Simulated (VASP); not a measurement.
Write the native input for VASP 6.6.1 that does the following.

```yaml
Task: single point
Functional: PBEsol
Potentials_or_basis: VASP PAW PBE potentials, release 64 (C)
Cutoff: 520 eV
k_mesh: 15 × 15 × 3
Occupations: gaussian, width 0.05 eV
Spin: no spin polarisation
Dipole_correction: no
Further_INCAR_settings: ALGO = Normal; EDIFF = 1e-07; NBANDS = 21; ISYM = 0
```

The structure of C lies in POSCAR:

```
C
1.0
   -2.4589102530      0.0000000000      0.0000000000
   -1.2294551265     -2.1294787447      0.0000000000
   -1.2294551265     -1.4196524965     10.7943044874
C
6
Direct
    0.6388961774      0.5555847098      0.1666229354
    0.8611183997     -0.5555264014      0.8332896020
    0.2500072886      0.0000291542      0.4999562687
    0.5277760448      0.1111041791      0.8333437313
    0.9166649337      0.6666597347      0.5000103980
    0.3055538226      0.2222152902      0.1666770646
```

This cell differs from its parent crystal: the part above a cut slid along it.

These files were run (other wordings do the same):

INCAR

```
SYSTEM = C
PREC     = Accurate       ! precision mode
ENCUT    = 520            ! plane-wave cutoff, eV
EDIFF    = 1E-7           ! SCF threshold, eV
ISMEAR   = 0              ! smearing method
SIGMA    = 0.05           ! smearing width, eV
LREAL    = .False.        ! projectors in reciprocal space
LASPH    = .True.         ! aspherical terms in the spheres
NELM     = 80             ! most SCF steps
ALGO     = Normal         ! electronic algorithm
ISIF     = 2              ! what is computed and relaxed
LWAVE    = .False.        ! write WAVECAR
LCHARG   = .True.         ! write CHGCAR
GGA      = PS             ! functional
LELF     = .True.         ! ELF
LVHAR    = .True.       
ISYM     = 0            
NBANDS   = 21             ! bands
```

KPOINTS

```
Automatic mesh
0
Gamma
  15 15 3
  0 0 0
```

Potentials or basis: VASP PAW PBE potentials, release 64 (C).

The run is started by

```sh
$ cat potpaw_PBE.64/C/POTCAR > POTCAR
$ mpirun -np 1 vasp_std > vasp.out
```

It gave:

The pressure is 0.7 GPa. The largest force is 0.012 eV/Å.

Caveat: the cell differs from its parent crystal (the part above a cut slid along it); this functional lacks dispersion, which binds layers or chains, so the pressure and a relaxed spacing across them are unreliable; the PAW data sets were made with another functional, which shifts forces and pressure a little.

Wall time 5.4 min on 1 thread of Intel(R) Xeon(R) Platinum 8488C (Sapphire Rapids), with other jobs on the host, peak memory 0.36 GiB.
